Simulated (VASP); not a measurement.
Input of a VASP 6.6.1 run:

INCAR

```
ALGO = Normal
EDIFF = 1E-6
ENCUT = 400
GGA = PE
GGA_COMPAT = False
ISIF = 2
ISMEAR = -1
ISYM = -1
LASPH = True
LCHARG = False
LREAL = Auto
LWAVE = False
NBANDS = 128
NELM = 120
PREC = Accurate
SIGMA = 0.1887
```

KPOINTS

```
explicit points
1
Reciprocal
  0.25000000   0.25000000   0.25000000 1
```

POSCAR

```
Zr3Nb6Ni11
1.0
    6.8173460000     -0.1384310000     -0.2966090000
   -0.1384310000      6.6843640000     -0.0322140000
   -0.2966090000     -0.0322140000      6.7019700000
Ni Nb Zr
11 6 3
Direct
    0.7022577578      0.9565146284      0.2912616937
    0.3989099127      0.4723848043      0.6443000602
    0.5646993137      0.2152924162      0.8417764222
    0.8206461146      0.2014586510      0.5134752636
    0.6440218353      0.6299737151      0.0660593297
    0.8285736943      0.9654181758      0.8792206465
    0.8077930531      0.6615973538      0.3978374100
    0.6439619742      0.7430231674      0.6812879893
    0.4454870068      0.0073915553      0.5470799731
    0.1596398182      0.4832632809      0.3369832229
    0.4488436750      0.6934999891      0.3567853157
    0.8686570688      0.4719960849      0.7795545767
    0.8304791394      0.2827078174      0.1342242261
    0.4886968689      0.9275504290     -0.0206773532
    0.0369177866      0.6989445193      0.0840322989
    0.2463016959      0.4322234806     -0.0418673991
    0.5149641146      0.3476448530      0.2726374517
    0.1187205314      0.7603787969      0.6687792426
    0.1677063863      0.0698986000      0.2832595397
    0.1452005823      0.1618332950      0.7422359541
```

Potentials or basis: VASP PAW PBE potentials, release 64 (Ni, Nb_sv, Zr_sv).

The run is started by

```console
$ cat potpaw_PBE.64/Ni/POTCAR potpaw_PBE.64/Nb_sv/POTCAR potpaw_PBE.64/Zr_sv/POTCAR > POTCAR
$ mpirun -np 1 vasp_std > vasp.out
```

Task: Predict the pressure.

Result: 5.3 GPa.

Task: What does it give for the largest force?

Result: 2.912 eV/Å.

Forces in eV/Å, atoms in the order of the input:
```
Ni  -0.126 -0.143 -0.667
Ni   0.710 -0.008 -0.885
Ni   0.245  2.227 -1.128
Ni  -0.361  0.210  0.596
Ni   0.465 -0.457 -1.105
Ni   1.103  0.709  0.708
Ni   1.186 -2.019  0.073
Ni  -0.808 -0.298  0.027
Ni   0.405  0.674 -0.176
Ni  -0.570 -1.198  1.349
Ni  -0.576  1.330 -0.563
Nb  -1.813 -0.351 -1.280
Nb   1.902  0.139  0.382
Nb  -2.320 -1.457  0.987
Nb  -0.739  2.329  1.188
Nb   0.972  0.936  1.836
Nb  -0.635 -1.156  1.948
Zr   1.197 -0.218 -2.059
Zr  -0.374 -0.202 -0.330
Zr   0.137 -1.045 -0.901
```

Caveat: the atoms stand as in a frame of molecular dynamics. Spin polarisation is off, so any magnetic state and its effect on volume and gap are missing.

The PBE single point behind this (20 atoms in its input) needed 6.5 min (wall time) on one MPI rank of Intel Xeon 8259CL. The host was shared, so the time is rough.
